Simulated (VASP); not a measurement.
# C (P6_3/mmc) in VASP: relaxation of the atoms with PBE

Aim: the relaxation of the atoms of C with PBE.

All numbers are computed with VASP 6.6.1; they aren't measurements. Logs are shortened: lines on timing, memory, paths and dates and some standing lists are left out, and cuts for length are marked.

## 1. The cell of the first run

The structure is hexagonal, space group P6_3/mmc (No. 194). The conventional cell has a = 2.522 Å, b = 2.522 Å, c = 12.356 Å, α = 90.00°, β = 90.00°, γ = 120.00°. Within 2.1 Å of C (site symmetry 3m) lie 4 C at 1.54 Å. C (site symmetry 3m) has 4 C at 1.54 Å within 2.1 Å. C (site symmetry 3m) has 4 C at 1.54 Å within 2.1 Å.

## 2. Relaxation of the atoms, PBE

The input, INCAR:

```
SYSTEM = C
  PREC = Accurate
  ENCUT = 520
  EDIFF = 1E-6
  ISMEAR = -1
  SIGMA = 0.05
  LREAL = .FALSE.
  LASPH = .TRUE.
  NELM = 100
  ALGO = Normal
  ISIF = 2
  LWAVE = .FALSE.
  LCHARG = .FALSE.
  GGA = PE
  IBRION = 2
  NSW = 80
  EDIFFG = -0.02
```

The input, KPOINTS:

```
Automatic mesh
0
G
  14 14 3
  0 0 0
```

The input, POSCAR:

```
C
1.0
    2.5221000000      0.0000000000      0.0000000000
   -1.2610500000      2.1842026709      0.0000000000
    0.0000000000      0.0000000000     12.3557000000
C
12
Direct
    0.0000000000      0.0000000000      0.1875000000
    0.0000000000      0.0000000000      0.6875000000
    0.0000000000      0.0000000000      0.3125000000
    0.0000000000      0.0000000000      0.8125000000
    0.3333333333      0.6666666667      0.5208300000
    0.6666666667      0.3333333333      0.0208300000
    0.3333333333      0.6666666667      0.9791700000
    0.6666666667      0.3333333333      0.4791700000
    0.3333333333      0.6666666667      0.6458300000
    0.6666666667      0.3333333333      0.1458300000
    0.3333333333      0.6666666667      0.8541700000
    0.6666666667      0.3333333333      0.3541700000
```

Potentials or basis: VASP PAW PBE potentials, release 64 (C).

Run with:

```console
$ cat potpaw_PBE.64/C/POTCAR > POTCAR
$ mpirun -np 1 vasp_std > vasp.out
```

OUTCAR:

```text
SYSTEM = C
   PREC = Accurate
   ENCUT = 520
   EDIFF = 1E-6
   ISMEAR = -1
   LREAL = .FALSE.
   LASPH = .TRUE.
   NELM = 100
   ISIF = 2
   GGA = PE
   IBRION = 2
   NSW = 80
   EDIFFG = -0.02

 ion  position               nearest neighbor table
   1  0.000  0.000  0.188-   3 1.54  10 1.54  10 1.54  10 1.54
   2  0.000  0.000  0.688-   4 1.54   9 1.54   9 1.54   9 1.54
   3  0.000  0.000  0.312-   1 1.54  12 1.54  12 1.54  12 1.54
   4  0.000  0.000  0.812-   2 1.54  11 1.54  11 1.54  11 1.54
   5  0.333  0.667  0.521-   8 1.54   8 1.54   8 1.54   9 1.54
   6  0.667  0.333  0.021-   7 1.54   7 1.54   7 1.54  10 1.54
   7  0.333  0.667  0.979-   6 1.54   6 1.54   6 1.54  11 1.54
   8  0.667  0.333  0.479-   5 1.54   5 1.54   5 1.54  12 1.54
   9  0.333  0.667  0.646-   5 1.54   2 1.54   2 1.54   2 1.54
  10  0.667  0.333  0.146-   6 1.54   1 1.54   1 1.54   1 1.54
  11  0.333  0.667  0.854-   7 1.54   4 1.54   4 1.54   4 1.54
  12  0.667  0.333  0.354-   8 1.54   3 1.54   3 1.54   3 1.54

  LATTYP: Found a hexagonal cell.
 ALAT       =     2.5221000000
 C/A-ratio  =     4.8989730780

  Lattice vectors:

 A1 = (   2.5221000000,   0.0000000000,   0.0000000000)
 A2 = (  -1.2610500000,   2.1842026709,   0.0000000000)
 A3 = (   0.0000000000,   0.0000000000,  12.3557000000)

Analysis of symmetry for initial positions (statically):
=====================================================================
 Subroutine PRICEL returns:
 Original cell was already a primitive cell.

 Routine SETGRP: Setting up the symmetry group for a
 hexagonal supercell.

 Subroutine GETGRP returns: Found 24 space group operations
 (whereof 12 operations were pure point group operations)
 out of a pool of 24 trial point group operations.

The static configuration has the point symmetry D_3d.
 The point group associated with its full space group is D_6h.

Analysis of symmetry for dynamics (positions and initial velocities):
=====================================================================
 Subroutine PRICEL returns:
 Original cell was already a primitive cell.

 Routine SETGRP: Setting up the symmetry group for a
 hexagonal supercell.

 Subroutine GETGRP returns: Found 24 space group operations
 (whereof 12 operations were pure point group operations)
 out of a pool of 24 trial point group operations.

The dynamic configuration has the point symmetry D_3d.
 The point group associated with its full space group is D_6h.

 Subroutine INISYM returns: Found 24 space group operations
 (whereof 12 operations are pure point group operations),
 and found     1 'primitive' translations

----------------------------------------------------------------------------------------

                                     Primitive cell

  volume of cell :      68.0648

  direct lattice vectors                    reciprocal lattice vectors
     2.522100000  0.000000000  0.000000000     0.396494984  0.228916486  0.000000000
    -1.261050000  2.184202671  0.000000000     0.000000000  0.457832972  0.000000000
     0.000000000  0.000000000 12.355700000     0.000000000  0.000000000  0.080934306

  length of vectors
     2.522100000  2.522100000 12.355700000     0.457832972  0.457832972  0.080934306

  position of ions in fractional coordinates (direct lattice)
     0.000000000  0.000000000  0.187500000
     0.000000000  0.000000000  0.687500000
     0.000000000  0.000000000  0.312500000
     0.000000000  0.000000000  0.812500000
     0.333333333  0.666666667  0.520830000
     0.666666667  0.333333333  0.020830000
     0.333333333  0.666666667  0.979170000
     0.666666667  0.333333333  0.479170000
     0.333333333  0.666666667  0.645830000
     0.666666667  0.333333333  0.145830000
     0.333333333  0.666666667  0.854170000
     0.666666667  0.333333333  0.354170000

  ion indices of the primitive-cell ions
   primitive index   ion index
                 1           1
                 2           2
                 3           3
                 4           4
                 5           5
                 6           6
                 7           7
                 8           8
                 9           9
                10          10
                11          11
                12          12

----------------------------------------------------------------------------------------

 KPOINTS: Automatic mesh

Automatic generation of k-mesh.
 Grid dimensions read from file:
 generate k-points for:   14   14    3

 Generating k-lattice:

  Cartesian coordinates                     Fractional coordinates (reciprocal lattice)
     0.028321070  0.016351178  0.000000000     0.071428571 -0.000000000  0.000000000
     0.000000000  0.032702355  0.000000000     0.000000000  0.071428571  0.000000000
     0.000000000  0.000000000  0.026978102     0.000000000  0.000000000  0.333333333

  Length of vectors
     0.032702355  0.032702355  0.026978102

  Shift w.r.t. Gamma in fractional coordinates (k-lattice)
     0.000000000  0.000000000  0.000000000

 Subroutine IBZKPT returns following result:
 ===========================================

 Found     48 irreducible k-points:

 Following reciprocal coordinates:
            Coordinates               Weight
  0.000000  0.000000  0.000000      1.000000
  0.071429  0.000000  0.000000      6.000000
  0.142857  0.000000  0.000000      6.000000
  0.214286 -0.000000  0.000000      6.000000
  0.285714  0.000000  0.000000      6.000000
  0.357143 -0.000000  0.000000      6.000000
[... 16 lines left out ...]
  0.285714  0.285714  0.000000      6.000000
  0.357143  0.285714  0.000000      6.000000
 [... further k-points ...]
   k-points           NKPTS =     48   k-points in BZ     NKDIM =     48   number of bands    NBANDS=     31
   number of dos      NEDOS =    301   number of ions     NIONS =     12
   total plane-waves  NPLWV =  38400
   dimension x,y,z NGX =    20 NGY =   20 NGZ =   96
   dimension x,y,z NGXF=    40 NGYF=   40 NGZF=  192
   ions per type =              12
   NGX,Y,Z   is equivalent  to a cutoff of  13.18, 13.18, 12.92 a.u.
   NGXF,Y,Z  is equivalent  to a cutoff of  26.37, 26.37, 25.83 a.u.
 SYSTEM =  C
   PREC   = accura    normal or accurate (medium, high low for compatibility)
   ISTART =      0    job   : 0-new  1-cont  2-samecut
   ICHARG =      2    charge: 1-file 2-atom 10-const
   ISPIN  =      1    spin polarized calculation?
   LNONCOLLINEAR =      F non collinear calculations
   LSORBIT =      F    spin-orbit coupling
   LASPH  =      T    aspherical Exc in radial PAW
   ENCUT  =  520.0 eV  38.22 Ry    6.18 a.u.   4.69  4.69 22.97*2*pi/ulx,y,z
   NELM   =    100;   NELMIN=  2; NELMDL= -5     # of ELM steps
   EDIFF  = 0.1E-05   stopping-criterion for ELM
   LREAL  =      F    real-space projection
   EDIFFG = -.2E-01   stopping-criterion for IOM
   NSW    =     80    number of steps for IOM
   IBRION =      2    ionic relax: 0-MD 1-quasi-New 2-CG
   NFREE  =      1    steps in history (QN), initial steepest desc. (CG)
   ISIF   =      2    stress and relaxation
   ISYM   =      2    0-nonsym 1-usesym 2-fastsym
   POTIM  = 0.5000    time-step for ionic-motion
   TEBEG  =    0.0;   TEEND  =   0.0 temperature during run
   PSTRESS=    0.0 pullay stress
   NELECT =      48.0000    total number of electrons
   NUPDOWN=      -1.0000    fix difference up-down
   EMIN   =  10.00;   EMAX   =-10.00  energy-range for DOS
   EFERMI =   0.00;   METHOD = LEGACY
   ISMEAR =    -1;   SIGMA  =   0.05  broadening in eV -4-tet -1-fermi 0-gaus
   EFERMI_NEDOS =   21; number of points for ismear=-14 and -15
   IALGO  =     38    algorithm
   IMIX   =      4    mixing-type and parameters
     AMIX     =   0.40;   BMIX     =  1.00
     AMIX_MAG =   1.60;   BMIX_MAG =  1.00
  volume/ion in A,a.u.               =       5.67        38.28
  Fermi-wavevector in a.u.,A,eV,Ry     =   1.457184  2.753678 28.890408  2.123385
  Thomas-Fermi vector in A             =   2.574015
   LORBIT       =      0    0 simple, 1 ext, 2 COOP (PROOUT), +10 PAW based schemes
   GGA     = PE    functional components
   LHFCALC =     F    Hartree Fock is set to
   AEXX    =    0.0000 exact exchange contribution
   IVDW    =     0    specifies the selected vdW correction
   LEPSILON=     F    determine dielectric tensor
   LRPA    =     F    only Hartree local field effects (RPA)
 conjugate gradient relaxation of ions
 non-spin polarized calculation
  energy-cutoff  :      520.00
  volume of cell :       68.06
 maximum number of plane-waves:      1852
 NGX is ok and might be reduce to    20

--------------------------------------- Ionic step        1  -------------------------------------------

 number of electron      47.9999995 magnetization

 Free energy of the ion-electron system (eV)
  ---------------------------------------------------
  ext. energy  EPLUGINS =         0.00000000
  ---------------------------------------------------
  free energy    TOTEN  =      -109.02214783 eV

  energy without entropy =     -109.02214783  energy(sigma->0) =     -109.02214783

------------------------ aborting loop because EDIFF is reached ----------------------------------------

  FORCE on cell =-STRESS in cart. coord.  units (eV):
  Direction    XX          YY          ZZ          XY          YZ          ZX
  --------------------------------------------------------------------------------------
  -------------------------------------------------------------------------------------
  Total        0.0082231      0.0082231      3.4830999      0.0000000      0.0000000      0.0000000
  in kB        0.1935643      0.1935643     81.9886855      0.0000000      0.0000000      0.0000000
  external PRESSURE =      27.4586047 kB  Pullay stress =       0.0000000 kB
[... 169 lines left out ...]
  energy  without entropy=     -109.0309329581  energy(sigma->0) =     -109.03093296

--------------------------------------- Ionic step        5  -------------------------------------------

 number of electron      47.9999997 magnetization

 Free energy of the ion-electron system (eV)
  ---------------------------------------------------
  ext. energy  EPLUGINS =         0.00000000
  ---------------------------------------------------
  free energy    TOTEN  =      -109.03305799 eV

  energy without entropy =     -109.03305799  energy(sigma->0) =     -109.03305799

 E-fermi :  10.8162     XC(G=0): -13.2492

 val. band max:        9.8151998651   @ k =   0.0000   0.0000   0.0000
 cond. band min:      14.2088360807   @ k =   0.3571  -0.0000   0.0000
 fundamental gap:      4.3936362157
 Fermi energy:        10.8161861211

 k-point     1 :       0.0000    0.0000    0.0000
  band No.  band energies     occupation
      1     -11.7575      2.00000
      2     -11.0279      2.00000
      3     -10.9496      2.00000
      4      -8.7647      2.00000
      5      -8.7035      2.00000
      6      -5.9587      2.00000
[... 805 lines left out ...]
     30      19.1943      0.00000
     31      19.3924      0.00000

 [... further k-points ...]

------------------------ aborting loop because EDIFF is reached ----------------------------------------

  FORCE on cell =-STRESS in cart. coord.  units (eV):
  Direction    XX          YY          ZZ          XY          YZ          ZX
  --------------------------------------------------------------------------------------
  -------------------------------------------------------------------------------------
  Total        0.0555550      0.0555550      3.3624128      0.0000000      0.0000000      0.0000000
  in kB        1.3077087      1.3077087     79.1478319      0.0000000      0.0000000      0.0000000
  external PRESSURE =      27.2544165 kB  Pullay stress =       0.0000000 kB
[... 27 lines left out ...]
  FREE ENERGIE OF THE ION-ELECTRON SYSTEM (eV)
  ---------------------------------------------------
  free  energy   TOTEN  =      -109.0330579879 eV

  energy  without entropy=     -109.0330579879  energy(sigma->0) =     -109.03305799

 reached required accuracy - stopping structural energy minimisation
```

Run time: 4.4 min. Hardware: 1 thread of Oxide Virtual Turin-like, shared host; peak memory 0.18 GiB.

What came out:

```yaml
Free_energy: -109.0331 eV
Energy_gained_by_relaxing: 0.9 meV/atom
Ionic_steps: 5
Pressure_after_relaxing: 2.7 GPa
Band_gap_on_the_k_mesh: 4.39 eV (least direct gap 5.32 eV)
```

Forces in eV/Å, atoms in the order of the input:
```
C    0.000  0.000  0.001
C    0.000  0.000  0.001
C    0.000  0.000 -0.001
C    0.000  0.000 -0.001
C    0.000  0.000  0.001
C    0.000  0.000  0.001
C    0.000  0.000 -0.001
C    0.000  0.000 -0.001
C    0.000  0.000 -0.002
C    0.000  0.000 -0.002
C    0.000  0.000  0.002
C    0.000  0.000  0.002
```

Step by step:
```tsv
step	energy change (eV)	largest force (eV/Å)	pressure (GPa)
1	0.0000	0.3319	2.75
2	-0.0018	0.3551	2.81
3	-0.0103	0.1247	2.73
4	-0.0088	0.2379	2.72
5	-0.0109	0.0025	2.73
```

Final structure:
```
C
1.0
     2.52210    0.00000    0.00000
    -1.26105    2.18420    0.00000
     0.00000    0.00000   12.35570
C
12
Direct
  0.00000 0.00000 0.18683
  0.00000 0.00000 0.68683
  0.00000 0.00000 0.31317
  0.00000 0.00000 0.81317
  0.33333 0.66667 0.52073
  0.66667 0.33333 0.02073
  0.33333 0.66667 0.97927
  0.66667 0.33333 0.47927
  0.33333 0.66667 0.64510
  0.66667 0.33333 0.14510
  0.33333 0.66667 0.85490
  0.66667 0.33333 0.35490
```

Levels at points of the mesh, in eV from the valence-band top:
```csv
k point,band 21,band 22,band 23,band 24,band 25,band 26,band 27,band 28
"(0.00, 0.00, 0.00)",-1.00,-0.14,0.00,0.00,5.32,5.32,5.65,6.43
"(0.50, 0.00, 0.00)",-4.08,-4.03,-3.60,-2.88,4.54,5.16,5.21,5.68
```
